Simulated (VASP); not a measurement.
Input of a VASP 6.6.1 run:

INCAR

```
PREC     = Accurate       # precision mode
ENCUT    = 500            # plane-wave cutoff, eV
EDIFF    = 1E-7           # SCF threshold, eV
ISMEAR   = 0              # smearing method
SIGMA    = 0.2            # smearing width, eV
LREAL    = F              # projectors in reciprocal space
LASPH    = T              # aspherical terms in the spheres
NELM     = 120            # most SCF steps
ALGO     = Normal         # electronic algorithm
ISIF     = 3              # what is computed and relaxed
LWAVE    = F              # write WAVECAR
LCHARG   = F              # write CHGCAR
GGA      = PE             # functional
IBRION   = 2              # ionic algorithm
NSW      = 36             # ionic steps
EDIFFG   = -0.08          # ionic threshold
GGA_COMPAT= F            
NELMIN   = 4
```

Contents of KPOINTS:

```
regular mesh
0
Gamma
  5 5 7
```

Contents of POSCAR:

```
SiB
1.0
    2.6250855200     -3.8311848400      0.0000000000
    2.6250855200      3.8311848400      0.0000000000
    0.0000000000      0.0000000000      2.8193146700
Si B
2 2
Direct
    0.6623709300      0.6623709300      0.0000000000
    0.3376290700      0.3376290700      0.0000000000
    0.0000000000      0.5000000000      0.0000000000
    0.5000000000      0.0000000000      0.0000000000
```

Potentials or basis: VASP PAW PBE potentials, release 64 (Si, B).

Launch:

```console
$ cat potpaw_PBE.64/Si/POTCAR potpaw_PBE.64/B/POTCAR > POTCAR
$ mpirun -np 1 vasp_std > vasp.out
```

Problem. Estimate the space group after relaxing (to 0.1 Å).

Solution. P4/mmm (No. 123).

Problem. What does it give for the relaxed volume?

Solution. 11.98 Å³/atom.

Problem. Estimate the relaxed cell.

Solution. a = 4.766 Å, b = 4.766 Å, c = 2.430 Å, α = 90.00°, β = 90.00°, γ = 119.75°.

Problem. Predict the band gap on the k mesh.

Solution. Zero (bands 7 and 8 overlap by 3.48 eV).

Final structure:
```
Si B
1.0
     2.39186   -4.12237    0.00000
     2.39186    4.12237    0.00000
     0.00000    0.00000    2.43031
Si B
2 2
Direct
  0.75021 0.75021 0.00000
  0.24979 0.24979 0.00000
  0.00000 0.50000 0.00000
  0.50000 0.00000 0.00000
```

Caveat: the volume moved by over 15 % at a fixed basis, so the end points are rough.

Cost: the PBE cell relaxation behind this (4 atoms in its input) took 4.7 min (wall time) on one MPI rank of Intel Xeon 8481C. The host was shared with other jobs, which can slow a run.
